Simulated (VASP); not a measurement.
# Na (P6_3/mmc) in VASP: single point with BLYP

Aim: the single point of Na with BLYP.

Program: VASP 6.6.1. These are calculated values, not measurements. Logs are shortened: lines on timing, memory, paths and dates and some standing lists are left out, and cuts for length are marked.

## 1. The cell of the first run

It takes space group P6_3/mmc (No. 194, hexagonal). Conventional cell: a = 3.758 Å, b = 3.758 Å, c = 6.129 Å, α = 90.00°, β = 90.00°, γ = 120.00°. Na (site symmetry -6m2) has 12 Na at 3.75 to 3.76 Å within 4.9 Å.

This isn't the form of Na at room conditions, which is bcc.

## 2. Single point, BLYP

INCAR

```
AGGAC = 1.0
AGGAX = 1.0
ALDAC = 0.0
ALDAX = 1.0
ALGO = Normal
EDIFF = 1E-6
ENCUT = 500
GGA = B5
GGA_COMPAT = F
ISIF = 2
ISMEAR = -1
LASPH = T
LCHARG = T
LELF = T
LREAL = F
LVHAR = T
LWAVE = F
NBANDS = 14
NELM = 120
PREC = Accurate
SIGMA = 0.1
```

KPOINTS

```
k-points
0
Gamma
  10 10 5
```

POSCAR

```
Na
1.0
    3.7577119841      0.0000000000      0.0000000000
   -1.8788559921      3.2542740383      0.0000000000
    0.0000000000      0.0000000000      6.1285704429
Na
2
Direct
    0.3333333333      0.6666666667      0.2500000000
    0.6666666667      0.3333333333      0.7500000000
```

Potentials or basis: VASP PAW PBE potentials, release 64 (Na_pv).

The run is started by

```sh
$ cat potpaw_PBE.64/Na_pv/POTCAR > POTCAR
$ mpirun -np 1 vasp_std > vasp.out
```

OUTCAR:

```text
EDIFF = 1E-6
   ENCUT = 500
   GGA = B5
   ISIF = 2
   ISMEAR = -1
   LASPH = T
   LREAL = F
   NELM = 120
   PREC = Accurate

 ion  position               nearest neighbor table
   1  0.333  0.667  0.250-
   2  0.667  0.333  0.750-

  LATTYP: Found a hexagonal cell.
 ALAT       =     3.7577119841
 C/A-ratio  =     1.6309313936

  Lattice vectors:

 A1 = (   3.7577119841,   0.0000000000,   0.0000000000)
 A2 = (  -1.8788559921,   3.2542740383,   0.0000000000)
 A3 = (   0.0000000000,   0.0000000000,   6.1285704429)

Analysis of symmetry for initial positions (statically):
=====================================================================
 Subroutine PRICEL returns:
 Original cell was already a primitive cell.

 Routine SETGRP: Setting up the symmetry group for a
 hexagonal supercell.

 Subroutine GETGRP returns: Found 24 space group operations
 (whereof 12 operations were pure point group operations)
 out of a pool of 24 trial point group operations.

The static configuration has the point symmetry D_3d.
 The point group associated with its full space group is D_6h.

Analysis of symmetry for dynamics (positions and initial velocities):
=====================================================================
 Subroutine PRICEL returns:
 Original cell was already a primitive cell.

 Routine SETGRP: Setting up the symmetry group for a
 hexagonal supercell.

 Subroutine GETGRP returns: Found 24 space group operations
 (whereof 12 operations were pure point group operations)
 out of a pool of 24 trial point group operations.

The dynamic configuration has the point symmetry D_3d.
 The point group associated with its full space group is D_6h.

 Subroutine INISYM returns: Found 24 space group operations
 (whereof 12 operations are pure point group operations),
 and found     1 'primitive' translations

----------------------------------------------------------------------------------------

                                     Primitive cell

  volume of cell :      74.9440

  direct lattice vectors                    reciprocal lattice vectors
     3.757711984  0.000000000  0.000000000     0.266119384  0.153644098  0.000000000
    -1.878855992  3.254274038  0.000000000     0.000000000  0.307288196  0.000000000
     0.000000000  0.000000000  6.128570443     0.000000000  0.000000000  0.163170189

  length of vectors
     3.757711984  3.757711984  6.128570443     0.307288196  0.307288196  0.163170189

  position of ions in fractional coordinates (direct lattice)
     0.333333333  0.666666667  0.250000000
     0.666666667  0.333333333  0.750000000

  ion indices of the primitive-cell ions
   primitive index   ion index
                 1           1
                 2           2

----------------------------------------------------------------------------------------

 KPOINTS: k-points

Automatic generation of k-mesh.
 Grid dimensions read from file:
 generate k-points for:   10   10    5

 Generating k-lattice:

  Cartesian coordinates                     Fractional coordinates (reciprocal lattice)
     0.026611938  0.015364410  0.000000000     0.100000000  0.000000000  0.000000000
     0.000000000  0.030728820  0.000000000     0.000000000  0.100000000  0.000000000
     0.000000000  0.000000000  0.032634038     0.000000000  0.000000000  0.200000000

  Length of vectors
     0.030728820  0.030728820  0.032634038

  Shift w.r.t. Gamma in fractional coordinates (k-lattice)
     0.000000000  0.000000000  0.000000000

 Subroutine IBZKPT returns following result:
 ===========================================

 Found     42 irreducible k-points:

 Following reciprocal coordinates:
            Coordinates               Weight
  0.000000  0.000000  0.000000      1.000000
  0.100000 -0.000000  0.000000      6.000000
  0.200000 -0.000000  0.000000      6.000000
  0.300000 -0.000000  0.000000      6.000000
  0.400000 -0.000000  0.000000      6.000000
  0.500000  0.000000  0.000000      3.000000
[... 16 lines left out ...]
  0.300000  0.100000  0.200000     24.000000
  0.400000  0.100000  0.200000     24.000000
 [... further k-points ...]
   k-points           NKPTS =     42   k-points in BZ     NKDIM =     42   number of bands    NBANDS=     14
   number of dos      NEDOS =    301   number of ions     NIONS =      2
   total plane-waves  NPLWV =  37632
   dimension x,y,z NGX =    28 NGY =   28 NGZ =   48
   dimension x,y,z NGXF=    56 NGYF=   56 NGZF=   96
   ions per type =               2
   NGX,Y,Z   is equivalent  to a cutoff of  12.39, 12.39, 13.02 a.u.
   NGXF,Y,Z  is equivalent  to a cutoff of  24.78, 24.78, 26.04 a.u.
 SYSTEM =  unknown system
   PREC   = accura    normal or accurate (medium, high low for compatibility)
   ISTART =      0    job   : 0-new  1-cont  2-samecut
   ICHARG =      2    charge: 1-file 2-atom 10-const
   ISPIN  =      1    spin polarized calculation?
   LNONCOLLINEAR =      F non collinear calculations
   LSORBIT =      F    spin-orbit coupling
   LASPH  =      T    aspherical Exc in radial PAW
   ENCUT  =  500.0 eV  36.75 Ry    6.06 a.u.   6.85  6.85 11.17*2*pi/ulx,y,z
   NELM   =    120;   NELMIN=  2; NELMDL= -5     # of ELM steps
   EDIFF  = 0.1E-05   stopping-criterion for ELM
   LREAL  =      F    real-space projection
[... 7 lines left out ...]
   TEBEG  =    0.0;   TEEND  =   0.0 temperature during run
   PSTRESS=    0.0 pullay stress
   NELECT =      14.0000    total number of electrons
   NUPDOWN=      -1.0000    fix difference up-down
   EMIN   =  10.00;   EMAX   =-10.00  energy-range for DOS
   EFERMI =   0.00;   METHOD = LEGACY
   ISMEAR =    -1;   SIGMA  =   0.10  broadening in eV -4-tet -1-fermi 0-gaus
   EFERMI_NEDOS =   21; number of points for ismear=-14 and -15
   IALGO  =     38    algorithm
   IMIX   =      4    mixing-type and parameters
     AMIX     =   0.40;   BMIX     =  1.00
     AMIX_MAG =   1.60;   BMIX_MAG =  1.00
  volume/ion in A,a.u.               =      37.47       252.87
  Fermi-wavevector in a.u.,A,eV,Ry     =   0.935848  1.768496 11.916135  0.875811
  Thomas-Fermi vector in A             =   2.062797
   LORBIT       =      0    0 simple, 1 ext, 2 COOP (PROOUT), +10 PAW based schemes
   GGA     = B5    functional components
   LHFCALC =     F    Hartree Fock is set to
   AEXX    =    0.0000 exact exchange contribution
   IVDW    =     0    specifies the selected vdW correction
   LEPSILON=     F    determine dielectric tensor
   LRPA    =     F    only Hartree local field effects (RPA)
 non-spin polarized calculation
  energy-cutoff  :      500.00
  volume of cell :       74.94
 maximum number of plane-waves:      1926
 NGX is ok and might be reduce to    28

 number of electron      14.0000007 magnetization

 Free energy of the ion-electron system (eV)
  ---------------------------------------------------
  ext. energy  EPLUGINS =         0.00000000
  ---------------------------------------------------
  free energy    TOTEN  =        -1.88685476 eV

  energy without entropy =       -1.85422953  energy(sigma->0) =       -1.87054214

 E-fermi :   0.6941     XC(G=0):  -6.0972

 val. band max:        0.6135767269   @ k =   0.2000   0.2000   0.4000
 cond. band min:       0.7519224188   @ k =   0.3000   0.1000   0.4000
 fundamental gap:      0.1383456919
 Fermi energy:         0.6940525229

 k-point     1 :       0.0000    0.0000    0.0000
  band No.  band energies     occupation
      1     -24.6131      2.00000
      2     -24.5851      2.00000
      3     -24.5851      2.00000
      4     -24.5804      2.00000
      5     -24.5804      2.00000
      6     -24.5799      2.00000
      7      -2.5526      2.00000
      8       1.3406      0.00311
      9       1.5828      0.00028
     10      10.6219      0.00000
     11      10.6219      0.00000
     12      10.8461      0.00000
     13      10.8461      0.00000
     14      11.1912      0.00000

 k-point     2 :       0.1000   -0.0000    0.0000
  band No.  band energies     occupation
      1     -24.6120      2.00000
      2     -24.5874      2.00000
      3     -24.5858      2.00000
      4     -24.5828      2.00000
      5     -24.5808      2.00000
      6     -24.5804      2.00000
      7      -2.4056      2.00000
      8       1.4706      0.00085
      9       1.7276      0.00006
     10       8.5616      0.00000
     11       9.6478      0.00000
     12      10.0846      0.00000
     13      11.9262      0.00000
     14      11.9886      0.00000

 k-point     3 :       0.2000   -0.0000    0.0000
  band No.  band energies     occupation
      1     -24.6091      2.00000
      2     -24.5936      2.00000
      3     -24.5891      2.00000
      4     -24.5878      2.00000
      5     -24.5819      2.00000
      6     -24.5816      2.00000
      7      -1.9672      2.00000
      8       1.8613      0.00002
      9       2.1544      0.00000
     10       6.3627      0.00000
     11       8.8064      0.00000
     12       8.9588      0.00000
     13       9.7818      0.00000
     14      10.7701      0.00000
[... 324 lines left out ...]
 k-point    23 :       0.3000    0.1000    0.2000
  band No.  band energies     occupation
      1     -24.6072      2.00000
      2     -24.6026      2.00000
      3     -24.5972      2.00000
      4     -24.5915      2.00000
      5     -24.5865      2.00000
      6     -24.5849      2.00000
      7      -0.5125      1.99999
      8       1.8268      0.00002
      9       3.6158      0.00000
     10       4.9478      0.00000
     11       5.7643      0.00000
     12       6.6351      0.00000
     13       8.5246      0.00000
     14       9.0956      0.00000

 k-point    24 :       0.4000    0.1000    0.2000
  band No.  band energies     occupation
      1     -24.6104      2.00000
      2     -24.6060      2.00000
      3     -24.5962      2.00000
      4     -24.5925      2.00000
      5     -24.5882      2.00000
      6     -24.5861      2.00000
      7       0.6099      1.39739
      8       1.9604      0.00001
      9       2.9766      0.00000
     10       4.2753      0.00000
     11       5.7151      0.00000
     12       6.4159      0.00000
     13       7.5421      0.00000
     14       8.4327      0.00000

 [... further k-points ...]
[... 5 lines left out ...]
  --------------------------------------------------------------------------------------
  -------------------------------------------------------------------------------------
  Total       -0.0083550     -0.0083550     -0.0084024      0.0000000     -0.0000000      0.0000000
  in kB       -0.1786150     -0.1786150     -0.1796285      0.0000000     -0.0000000      0.0000000
  external PRESSURE =      -0.1789528 kB  Pullay stress =       0.0000000 kB

 VOLUME and BASIS-vectors are now :
 -----------------------------------------------------------------------------
  energy-cutoff  :      500.00
  volume of cell :       74.94
      direct lattice vectors                 reciprocal lattice vectors
     3.757711984  0.000000000  0.000000000     0.266119384  0.153644098  0.000000000
    -1.878855992  3.254274038  0.000000000     0.000000000  0.307288196  0.000000000
     0.000000000  0.000000000  6.128570443     0.000000000  0.000000000  0.163170189

 POSITION                                       TOTAL-FORCE (eV/Angst)
 -----------------------------------------------------------------------------------
     -0.00000      2.16952      1.53214         0.000000      0.000000     -0.000000
      1.87886      1.08476      4.59643        -0.000000     -0.000000      0.000000
 -----------------------------------------------------------------------------------
    total drift:                               -0.000000      0.000000     -0.000000

  FREE ENERGIE OF THE ION-ELECTRON SYSTEM (eV)
  ---------------------------------------------------
  free  energy   TOTEN  =        -1.8868547561 eV

  energy  without entropy=       -1.8542295283  energy(sigma->0) =       -1.87054214
```

It took 35 s on 1 thread of Intel Xeon (Emerald Rapids), shared host; peak memory 0.19 GiB.

Results:

```
Free energy            : -1.8869 eV
Pressure               : 0.0 GPa
Band gap on the k mesh : zero (bands 7 and 8 overlap by 3.06 eV)
```

Caveat: the PAW data sets were made with another functional, which shifts forces and pressure a little.

The gap in the log of VASP goes by the Fermi energy; the results here count the filled bands.